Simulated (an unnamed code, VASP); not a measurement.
**Ni in VASP and in the unnamed code**

```xyz
1
Lattice="0.0000 1.7113 1.7113 1.7113 0.0000 1.7113 1.7113 1.7113 0.0000" Properties=species:S:1:pos:R:3 pbc="T T T"
Ni    0.0000    0.0000    0.0000
```

Alike in both runs: functional LDA; k mesh 24 × 24 × 24; occupations methfessel-paxton of order 1, width 0.1 eV; collinear spin.

The unnamed code relaxed the structure, and its values are those at the end. VASP's run is a single point on that final structure, the one shown.

```csv
,VASP,unnamed code
version,VASP 6.6.1,unnamed code
potentials or method,"VASP PAW LDA potentials, release 64 (Ni)","scalar-relativistic, plane waves, PAW"
plane-wave cutoff (eV),520,420
valence electrons in the cell,10,18
```

```csv
,VASP,unnamed code,unnamed code less VASP
gap on the k mesh at the Fermi level (eV),none,none,-
pressure (GPa),-0.2,0.0,+0.21
net moment per atom (μB),0.55,0.57,+0.021
size of the moment on the site where the two differ most (μB),0.55,0.60,+0.047
```

LDA's correlation is that of Perdew and Zunger in VASP and of Perdew and Wang (1992) in the unnamed code. Site moments also hang on the region over which each program counts them. A gap of «none» marks a metal or a gap that the smearing closes. VASP's potentials hold 10 valence electrons a cell and the unnamed code's 18, so a difference there can come from the potentials and not from the codes.

Run times:

|  | VASP | unnamed code |
| --- | --- | --- |
| wall time | not given | 47 s |
| run on | 1 core | 1 thread |
| processor | Intel Xeon 8259CL | Intel Xeon Platinum 8488C (Sapphire Rapids) |
| launch command | `mpirun -np 1 vasp_std > vasp.out` | `dft run input.yaml --threads 1 --pin off --max-ram 3072MiB --backend cpu --events-out ev --progress --plain --runs-dir out` |

Each time is that of a single run on a host shared with other jobs, which can slow it. The unnamed code's time covers its whole relaxation, of 6 steps. The unnamed code was a development build. These times show the scale of the cost.
